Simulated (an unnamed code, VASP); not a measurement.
One calculation of Cs2Ta, two programs

File INCAR:

```
SYSTEM = Cs2Ta
  ALGO = Normal
  EDIFF = 1E-7
  EDIFFG = -0.04
  ENCUT = 600
  GGA = PE
  IBRION = 2
  ISIF = 3
  ISMEAR = 0
  LASPH = .TRUE.
  LCHARG = .FALSE.
  LREAL = .FALSE.
  LWAVE = .FALSE.
  NELM = 60
  NSW = 90
  PREC = Accurate
  SIGMA = 0.1
```

File KPOINTS:

```
k-points
0
G
  3 3 6
  0 0 0
```

File POSCAR:

```
Cs2Ta
1.0
    6.7091826438      0.0000000000      0.0000000000
   -3.3545913219      5.8103226082      0.0000000000
    0.0000000000      0.0000000000      3.2424970555
Cs Ta
2 1
Direct
    0.3333333333      0.6666666667      0.5000000000
    0.6666666667      0.3333333333      0.5000000000
    0.0000000000      0.0000000000      0.0000000000
```

Input for the unnamed code:

```yaml
crystal:
  lattice:
    - [6.7091826438, 0.0, 0.0]
    - [-3.3545913219, 5.8103226082, 0.0]
    - [0.0, 0.0, 3.2424970555]
  atoms:
    - { symbol: Cs, position: [0.3333333333, 0.6666666667, 0.5] }
    - { symbol: Cs, position: [0.6666666667, 0.3333333333, 0.5] }
    - { symbol: Ta, position: [0.0, 0.0, 0.0] }
basis:
  ecutwfc: 420
kpoints:
  mp_grid: { grid: [3, 3, 6] }
hamiltonian:
  xc: pbe
scf:
  occupations: { method: gaussian, width: 0.1 }
  lower_state_search: "off"
output:
  forces: true
  stress: true
  eigenvalues: true
relax:
  adjacent_minimum: "off"
  f_tol: 0.04
  max_steps: 70
  cell: { stress_tol: 0.4 }
```

Alike in both runs: task relaxation of cell and atoms; functional PBE; k mesh 3 × 3 × 6; occupations gaussian, width 0.1 eV; no spin polarisation.

|  | VASP | unnamed code |
| --- | --- | --- |
| version | VASP 6.6.1 | unnamed code |
| potentials or method | VASP PAW PBE potentials, release 64 (Cs_sv, Ta_pv) | scalar-relativistic, plane waves, PAW |
| plane-wave cutoff (eV) | 600 | 420 |
| valence electrons in the cell | 29 | 31 |

```csv
,VASP,unnamed code,unnamed code less VASP
"gap on the k mesh at the Fermi level, each at its own relaxed structure (eV)",none,none,-
relaxed volume (Å³/atom),41.76,41.53,-0.232
relaxed length of the cell vector where the two differ most in proportion (Å),3.211,3.201,-0.0102
```

A gap of «none» marks a metal or a gap that the smearing closes. VASP's potentials hold 29 valence electrons a cell and the unnamed code's 31, so a difference there can come from the potentials and not from the codes.

The k mesh is coarse, so the values compare programs but aren't converged. Spin-orbit coupling is off throughout.

Run times:

- unnamed code: 10 s of wall time on 1 thread of an Arm Neoverse V1, started by `dft run input.yaml --threads 1 --pin off --max-ram 2560MiB --backend cpu --events-out ev --progress --plain --runs-dir out`.

Each run was timed once on a shared host, so it is rough. The unnamed code's time covers its whole relaxation, of 4 steps. The unnamed code was a development build. These times show the scale of the cost.
